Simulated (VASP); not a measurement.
# SnO2 (I4_1/amd) in VASP: a series of runs

The runs below take SnO2 through single point, with LDA.

All numbers are computed with VASP 6.6.1; they aren't measurements. Logs are shortened: lines on timing, memory, paths and dates and some standing lists are left out, and cuts for length are marked.

## (1) The cell of the first run

The structure is tetragonal, space group I4_1/amd (No. 141). Conventional cell: a = 3.972 Å, b = 3.972 Å, c = 10.180 Å, α = 90.00°, β = 90.00°, γ = 90.00°. Within 2.7 Å of Sn (site symmetry -4m2) lie 6 O at 2.04 to 2.07 Å. O (site symmetry 2mm) has 3 Sn at 2.04 to 2.07 Å and 2 O at 2.54 Å within 2.7 Å.

## (2) Single point, LDA

INCAR reads:

```
SYSTEM = SnO2
PREC = Accurate ; ENCUT = 520
EDIFF = 1E-6 ; ISMEAR = 0
SIGMA = 0.05 ; LREAL = .FALSE.
LASPH = .TRUE. ; NELM = 100
ALGO = Normal ; ISIF = 2
LWAVE = .FALSE. ; LCHARG = .FALSE.
NBANDS = 35
```

KPOINTS reads:

```
Automatic mesh
0
G
  8 8 8
  0 0 0
```

POSCAR reads:

```
SnO2
1.0
   -1.9861130378      1.9861130378      5.0901677925
    1.9861130378     -1.9861130378      5.0901677925
    1.9861130378      1.9861130378     -5.0901677925
Sn O
2 4
Direct
    0.7500000000      0.2500000000      0.5000000000
    0.0000000000      0.0000000000      0.0000000000
    0.7969975833      0.7969975833      0.0000000000
    0.9530024167      0.4530024167      0.5000000000
    0.2030024167      0.2030024167      0.0000000000
    0.5469975833      0.0469975833      0.5000000000
```

Potentials or basis: VASP PAW LDA potentials, release 64 (Sn_d, O).

Run with:

```bash
> cat potpaw_LDA.64/Sn_d/POTCAR potpaw_LDA.64/O/POTCAR > POTCAR
> mpirun -np 1 vasp_std > vasp.out
```

OUTCAR:

```text
SYSTEM = SnO2
   PREC = Accurate
   ENCUT = 520
   EDIFF = 1E-6
   ISMEAR = 0
   LREAL = .FALSE.
   LASPH = .TRUE.
   NELM = 100
   ISIF = 2

 ion  position               nearest neighbor table
   1  0.750  0.250  0.500-   3 2.04   5 2.04   3 2.04   5 2.04   4 2.07   6 2.07   2 3.23   2 3.23
                             2 3.23   2 3.23
   2  0.000  0.000  0.000-   6 2.04   4 2.04   6 2.04   4 2.04   3 2.07   5 2.07   1 3.23   1 3.23
                             1 3.23   1 3.23
   3  0.797  0.797  0.000-   1 2.04   1 2.04   2 2.07
   4  0.953  0.453  0.500-   2 2.04   2 2.04   1 2.07
   5  0.203  0.203  0.000-   1 2.04   1 2.04   2 2.07
   6  0.547  0.047  0.500-   2 2.04   2 2.04   1 2.07

  LATTYP: Found a body centered tetragonal cell.
 ALAT       =     3.9722260756
 C/A-ratio  =     2.5628791995

  Lattice vectors:

 A1 = (  -1.9861130378,   1.9861130378,   5.0901677925)
 A2 = (   1.9861130378,  -1.9861130378,   5.0901677925)
 A3 = (   1.9861130378,   1.9861130378,  -5.0901677925)

Analysis of symmetry for initial positions (statically):
=====================================================================
 Subroutine PRICEL returns:
 Original cell was already a primitive cell.

 Routine SETGRP: Setting up the symmetry group for a
 body centered tetragonal supercell.

 Subroutine GETGRP returns: Found 16 space group operations
 (whereof  8 operations were pure point group operations)
 out of a pool of 16 trial point group operations.

The static configuration has the point symmetry D_2d.
 The point group associated with its full space group is D_4h.

Analysis of symmetry for dynamics (positions and initial velocities):
=====================================================================
 Subroutine PRICEL returns:
 Original cell was already a primitive cell.

 Routine SETGRP: Setting up the symmetry group for a
 body centered tetragonal supercell.

 Subroutine GETGRP returns: Found 16 space group operations
 (whereof  8 operations were pure point group operations)
 out of a pool of 16 trial point group operations.

The dynamic configuration has the point symmetry D_2d.
 The point group associated with its full space group is D_4h.

 Subroutine INISYM returns: Found 16 space group operations
 (whereof  8 operations are pure point group operations),
 and found     1 'primitive' translations

----------------------------------------------------------------------------------------

                                     Primitive cell

  volume of cell :      80.3156

  direct lattice vectors                    reciprocal lattice vectors
    -1.986113038  1.986113038  5.090167792     0.000000000  0.251748008  0.098228589
     1.986113038 -1.986113038  5.090167792     0.251748008  0.000000000  0.098228589
     1.986113038  1.986113038 -5.090167792     0.251748008  0.251748008  0.000000000

  length of vectors
     5.813699180  5.813699180  5.813699180     0.270233075  0.270233075  0.356025447

  position of ions in fractional coordinates (direct lattice)
     0.750000000  0.250000000  0.500000000
     0.000000000  0.000000000  0.000000000
     0.796997583  0.796997583  0.000000000
     0.953002417  0.453002417  0.500000000
     0.203002417  0.203002417  0.000000000
     0.546997583  0.046997583  0.500000000

  ion indices of the primitive-cell ions
   primitive index   ion index
                 1           1
                 2           2
                 3           3
                 4           4
                 5           5
                 6           6

----------------------------------------------------------------------------------------

 KPOINTS: Automatic mesh

Automatic generation of k-mesh.
 Grid dimensions read from file:
 generate k-points for:    8    8    8

 Generating k-lattice:

  Cartesian coordinates                     Fractional coordinates (reciprocal lattice)
     0.000000000  0.031468501  0.012278574     0.125000000  0.000000000  0.000000000
     0.031468501  0.000000000  0.012278574     0.000000000  0.125000000  0.000000000
     0.031468501  0.031468501  0.000000000     0.000000000  0.000000000  0.125000000

  Length of vectors
     0.033779134  0.033779134  0.044503181

  Shift w.r.t. Gamma in fractional coordinates (k-lattice)
     0.000000000  0.000000000  0.000000000

 Subroutine IBZKPT returns following result:
 ===========================================

 Found     59 irreducible k-points:

 Following reciprocal coordinates:
            Coordinates               Weight
  0.000000  0.000000  0.000000      1.000000
  0.125000  0.000000 -0.000000      8.000000
  0.250000  0.000000 -0.000000      8.000000
  0.375000  0.000000  0.000000      8.000000
  0.500000  0.000000 -0.000000      4.000000
  0.125000  0.125000 -0.000000      8.000000
[... 16 lines left out ...]
  0.250000  0.125000  0.125000     16.000000
  0.375000  0.125000  0.125000      8.000000
 [... further k-points ...]
   k-points           NKPTS =     59   k-points in BZ     NKDIM =     59   number of bands    NBANDS=     35
   number of dos      NEDOS =    301   number of ions     NIONS =      6
   total plane-waves  NPLWV = 110592
   dimension x,y,z NGX =    48 NGY =   48 NGZ =   48
   dimension x,y,z NGXF=    96 NGYF=   96 NGZF=   96
   ions per type =               2   4
   NGX,Y,Z   is equivalent  to a cutoff of  13.73, 13.73, 13.73 a.u.
   NGXF,Y,Z  is equivalent  to a cutoff of  27.45, 27.45, 27.45 a.u.
 SYSTEM =  SnO2
   PREC   = accura    normal or accurate (medium, high low for compatibility)
   ISTART =      0    job   : 0-new  1-cont  2-samecut
   ICHARG =      2    charge: 1-file 2-atom 10-const
   ISPIN  =      1    spin polarized calculation?
   LNONCOLLINEAR =      F non collinear calculations
   LSORBIT =      F    spin-orbit coupling
   LASPH  =      T    aspherical Exc in radial PAW
   ENCUT  =  520.0 eV  38.22 Ry    6.18 a.u.  10.81 10.81 10.81*2*pi/ulx,y,z
   NELM   =    100;   NELMIN=  2; NELMDL= -5     # of ELM steps
   EDIFF  = 0.1E-05   stopping-criterion for ELM
   LREAL  =      F    real-space projection
   EDIFFG = 0.1E-04   stopping-criterion for IOM
   NSW    =      0    number of steps for IOM
   IBRION =     -1    ionic relax: 0-MD 1-quasi-New 2-CG
   NFREE  =      0    steps in history (QN), initial steepest desc. (CG)
   ISIF   =      2    stress and relaxation
   ISYM   =      2    0-nonsym 1-usesym 2-fastsym
   POTIM  = 0.5000    time-step for ionic-motion
   TEBEG  =    0.0;   TEEND  =   0.0 temperature during run
   PSTRESS=    0.0 pullay stress
   NELECT =      52.0000    total number of electrons
   NUPDOWN=      -1.0000    fix difference up-down
   EMIN   =  10.00;   EMAX   =-10.00  energy-range for DOS
   EFERMI =   0.00;   METHOD = LEGACY
   ISMEAR =     0;   SIGMA  =   0.05  broadening in eV -4-tet -1-fermi 0-gaus
   EFERMI_NEDOS =   21; number of points for ismear=-14 and -15
   IALGO  =     38    algorithm
   IMIX   =      4    mixing-type and parameters
     AMIX     =   0.40;   BMIX     =  1.00
     AMIX_MAG =   1.60;   BMIX_MAG =  1.00
  volume/ion in A,a.u.               =      13.39        90.33
  Fermi-wavevector in a.u.,A,eV,Ry     =   1.416259  2.676341 27.290414  2.005789
  Thomas-Fermi vector in A             =   2.537612
   LORBIT       =      0    0 simple, 1 ext, 2 COOP (PROOUT), +10 PAW based schemes
   GGA     = CA    functional components
   LHFCALC =     F    Hartree Fock is set to
   AEXX    =    0.0000 exact exchange contribution
   IVDW    =     0    specifies the selected vdW correction
   LEPSILON=     F    determine dielectric tensor
   LRPA    =     F    only Hartree local field effects (RPA)
 non-spin polarized calculation
 Gauss-broadening in eV      SIGMA  =   0.05
  energy-cutoff  :      520.00
  volume of cell :       80.32
 maximum number of plane-waves:      2202
 NGX is ok and might be reduce to    48

 number of electron      52.0000004 magnetization

 Free energy of the ion-electron system (eV)
  ---------------------------------------------------
  ext. energy  EPLUGINS =         0.00000000
  ---------------------------------------------------
  free energy    TOTEN  =       -41.73512282 eV

  energy without entropy =      -41.73512282  energy(sigma->0) =      -41.73512282

 E-fermi :   4.2652     XC(G=0): -10.9687

 val. band max:        3.9511580583   @ k =   0.2500   0.2500   0.2500
 cond. band min:       5.7120209205   @ k =   0.0000   0.0000   0.0000
 fundamental gap:      1.7608628622
 Fermi energy:         4.2651948429

 k-point     1 :       0.0000    0.0000    0.0000
  band No.  band energies     occupation
      1     -16.3479      2.00000
      2     -16.3259      2.00000
      3     -16.1786      2.00000
      4     -15.6107      2.00000
      5     -15.4837      2.00000
      6     -15.4837      2.00000
[... 27 lines left out ...]
     34      16.1818      0.00000
     35      16.2727      0.00000

 k-point     2 :       0.1250    0.0000   -0.0000
  band No.  band energies     occupation
      1     -16.3748      2.00000
      2     -16.2464      2.00000
      3     -16.1562      2.00000
      4     -15.6167      2.00000
      5     -15.4877      2.00000
      6     -15.4801      2.00000
[... 27 lines left out ...]
     34      15.6193      0.00000
     35      16.0032      0.00000

 k-point     3 :       0.2500    0.0000   -0.0000
  band No.  band energies     occupation
      1     -16.3769      2.00000
      2     -16.1751      2.00000
      3     -16.0403      2.00000
      4     -15.6310      2.00000
      5     -15.4967      2.00000
      6     -15.4717      2.00000
[... 27 lines left out ...]
     34      15.3311      0.00000
     35      15.5040      0.00000
[... 723 lines left out ...]
 k-point    23 :       0.2500    0.1250    0.1250
  band No.  band energies     occupation
      1     -16.2348      2.00000
      2     -16.0093      2.00000
      3     -15.8554      2.00000
      4     -15.6366      2.00000
      5     -15.5348      2.00000
      6     -15.4190      2.00000
[... 27 lines left out ...]
     34      15.0950      0.00000
     35      15.9634      0.00000

 k-point    24 :       0.3750    0.1250    0.1250
  band No.  band energies     occupation
      1     -16.2232      2.00000
      2     -16.0057      2.00000
      3     -15.7933      2.00000
      4     -15.6156      2.00000
      5     -15.5458      2.00000
      6     -15.4038      2.00000
[... 27 lines left out ...]
     34      15.1478      0.00000
     35      16.7516      0.00000

 [... further k-points ...]

------------------------ aborting loop because EDIFF is reached ----------------------------------------

  FORCE on cell =-STRESS in cart. coord.  units (eV):
  Direction    XX          YY          ZZ          XY          YZ          ZX
  --------------------------------------------------------------------------------------
  -------------------------------------------------------------------------------------
  Total        0.3989339      0.3989339      0.5818001      0.0000000      0.0000000      0.0000000
  in kB        7.9581382      7.9581382     11.6060479      0.0000000      0.0000000      0.0000000
  external PRESSURE =       9.1741081 kB  Pullay stress =       0.0000000 kB

 VOLUME and BASIS-vectors are now :
 -----------------------------------------------------------------------------
  energy-cutoff  :      520.00
  volume of cell :       80.32
      direct lattice vectors                 reciprocal lattice vectors
    -1.986113038  1.986113038  5.090167792     0.000000000  0.251748008  0.098228589
     1.986113038 -1.986113038  5.090167792     0.251748008  0.000000000  0.098228589
     1.986113038  1.986113038 -5.090167792     0.251748008  0.251748008  0.000000000

 POSITION                                       TOTAL-FORCE (eV/Angst)
 -----------------------------------------------------------------------------------
      0.00000      1.98611      2.54508        -0.000000     -0.000000      0.000000
      0.00000      0.00000      0.00000        -0.000000     -0.000000      0.000000
      0.00000      0.00000      8.11370         0.000000      0.000000     -0.038607
      0.00000      1.98611      4.61172         0.000000      0.000000      0.038607
      0.00000      0.00000      2.06663        -0.000000     -0.000000      0.038607
      0.00000      1.98611      0.47845        -0.000000     -0.000000     -0.038607
 -----------------------------------------------------------------------------------
    total drift:                                0.000000     -0.000000      0.000000

  FREE ENERGIE OF THE ION-ELECTRON SYSTEM (eV)
  ---------------------------------------------------
  free  energy   TOTEN  =       -41.7351228195 eV

  energy  without entropy=      -41.7351228195  energy(sigma->0) =      -41.73512282
```

Run time: 6.6 min. Hardware: 1 thread of Intel Xeon Platinum 8259CL at 2.50GHz (Skylake/Cascade Lake), shared host; peak memory 0.33 GiB.

Results:

| Item | Value |
| --- | --- |
| Free energy | -41.7351 eV |
| Pressure | 0.9 GPa |
| Largest force | 0.039 eV/Å |
| Band gap on the k mesh | 1.76 eV (least direct gap 2.16 eV) |

Forces on the atoms (eV/Å):
```
Sn   0.000  0.000  0.000
Sn   0.000  0.000  0.000
O    0.000  0.000 -0.039
O    0.000  0.000  0.039
O    0.000  0.000  0.039
O    0.000  0.000 -0.039
```

Stress tensor (GPa, compression positive):
```
0.80 0.00 0.00
0.00 0.80 0.00
0.00 0.00 1.16
```

Caveat: spin-orbit coupling is left out, which moves the levels of the heavy elements. A k mesh can miss the band edges.

(Part 1 of 2 ends here.)
